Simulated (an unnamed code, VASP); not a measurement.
**Nb2SiO3: VASP beside the unnamed code**

INCAR

```
SYSTEM = Nb2SiO3
PREC = Accurate
ENCUT = 600
EDIFF = 1E-6
ISMEAR = 0
SIGMA = 0.15
LREAL = .FALSE.
LASPH = .TRUE.
NELM = 60
ALGO = Normal
ISIF = 3
LWAVE = .FALSE.
LCHARG = .FALSE.
GGA = PE
IBRION = 2
NSW = 36
EDIFFG = -0.08
```

The input KPOINTS:

```
regular mesh
0
G
  4 4 2
  0 0 0
```

The input POSCAR:

```
Nb2SiO3
1.0
    3.6123219500      0.0000000000      0.0000000000
   -1.8061609800      3.1283625800      0.0000000000
    0.0000000000      0.0000000000      7.8269134800
Nb Si O
2 1 3
Direct
    0.0000000000      0.0000000000      0.3638427800
    0.0000000000      0.0000000000      0.6361572200
    0.0000000000      0.0000000000      0.0000000000
    0.5000000000      0.0000000000      0.5000000000
    0.0000000000      0.5000000000      0.5000000000
    0.5000000000      0.5000000000      0.5000000000
```

Input for the unnamed code:

```yaml
crystal:
  lattice:
    - [3.61232195, 0.0, 0.0]
    - [-1.80616098, 3.12836258, 0.0]
    - [0.0, 0.0, 7.82691348]
  atoms:
    - { symbol: Nb, position: [0.0, 0.0, 0.36384278] }
    - { symbol: Nb, position: [0.0, 0.0, 0.63615722] }
    - { symbol: Si, position: [0.0, 0.0, 0.0] }
    - { symbol: O, position: [0.5, 0.0, 0.5] }
    - { symbol: O, position: [0.0, 0.5, 0.5] }
    - { symbol: O, position: [0.5, 0.5, 0.5] }
basis:
  ecutwfc: 420
kpoints:
  mp_grid: { grid: [4, 4, 2] }
hamiltonian:
  xc: pbe
scf:
  occupations: { method: gaussian, width: 0.15 }
  lower_state_search: "off"
output:
  forces: true
  stress: true
  eigenvalues: true
relax:
  adjacent_minimum: "off"
  f_tol: 0.08
  max_steps: 16
  cell: { stress_tol: 0.8 }
```

Alike in both runs: task relaxation of cell and atoms; functional PBE; k mesh 4 × 4 × 2; occupations gaussian, width 0.15 eV; no spin polarisation.

|  | VASP | unnamed code |
| --- | --- | --- |
| version | VASP 6.6.1 | unnamed code |
| potentials or method | VASP PAW PBE potentials, release 64 (Nb_sv, Si, O) | scalar-relativistic, plane waves, PAW |
| plane-wave cutoff (eV) | 600 | 420 |
| valence electrons in the cell | 48 | 48 |

```tsv
	VASP	unnamed code	unnamed code less VASP
gap on the k mesh at the Fermi level, each at its own relaxed structure (eV)	none	none	-
relaxed volume (Å³/atom)	18.22	18.29	+0.070
relaxed length of the cell vector where the two differ most in proportion (Å)	4.183	4.193	+0.0105
```

A gap of «none» marks a metal or a gap that the smearing closes.

The k mesh is coarse, so the values compare programs but aren't converged. Noted on VASP's run: the volume moved by over 15 %.

Cost of the runs:

|  | VASP | unnamed code |
| --- | --- | --- |
| wall time | not given | 9.3 s |
| run on | 1 core | 1 thread |
| processor | Intel Xeon 6975P-C (Granite Rapids) | AMD EPYC 9R45 (Zen 5) |
| launch command | `mpirun -np 1 vasp_std > vasp.out` | `dft run input.yaml --threads 1 --pin off --max-ram 2560MiB --backend cpu --events-out ev --progress --plain --runs-dir out` |

Each run was timed once on a shared host, so it is rough. The unnamed code's time covers its whole relaxation, of 10 steps. The unnamed code was a development build.
